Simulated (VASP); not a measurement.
Here is a VASP 6.6.1 calculation.

File INCAR:

```
PREC = Accurate
ENCUT = 520
EDIFF = 1E-6
ISMEAR = 0
SIGMA = 0.1
LREAL = F
LASPH = T
NELM = 80
ALGO = Normal
ISIF = 2
LWAVE = F
LCHARG = F
GGA = PE
NBANDS = 58
KPAR = 4
```

File KPOINTS:

```
regular mesh
0
Gamma
  6 10 6
```

The input POSCAR:

```
GePt
1.0
    5.8287276082      0.0000000000      0.0000000000
    0.0000000000      3.7441997041      0.0000000000
    0.0000000000      0.0000000000      6.1899043600
Ge Pt
4 4
Direct
    0.8131775252      0.7500000000      0.5874996775
    0.1868224748      0.2500000000      0.4125003225
    0.3131775252      0.7500000000      0.9125003225
    0.6868224748      0.2500000000      0.0874996775
    0.0017196711      0.7500000000      0.1929919046
    0.9982803289      0.2500000000      0.8070080954
    0.5017196711      0.7500000000      0.3070080954
    0.4982803289      0.2500000000      0.6929919046
```

Potentials or basis: VASP PAW PBE potentials, release 64 (Ge_d, Pt).

The run is started by

```console
$ cat potpaw_PBE.64/Ge_d/POTCAR potpaw_PBE.64/Pt/POTCAR > POTCAR
$ mpirun -np 4 vasp_std > vasp.out
```

(1) Predict the band gap on the k mesh.

(2) Estimate the pressure.

Answers

(1) zero (bands 48 and 49 overlap by 1.36 eV).

(2) -0.1 GPa.

Caveat: spin-orbit coupling is left out, which moves the levels of the heavy elements.

Timing: the PBE single point behind this (8 atoms in its input) took 2.2 min of wall time on 4 MPI ranks of Intel Xeon Platinum 8259CL (Skylake/Cascade Lake). The host was shared with other jobs, which can slow a run.
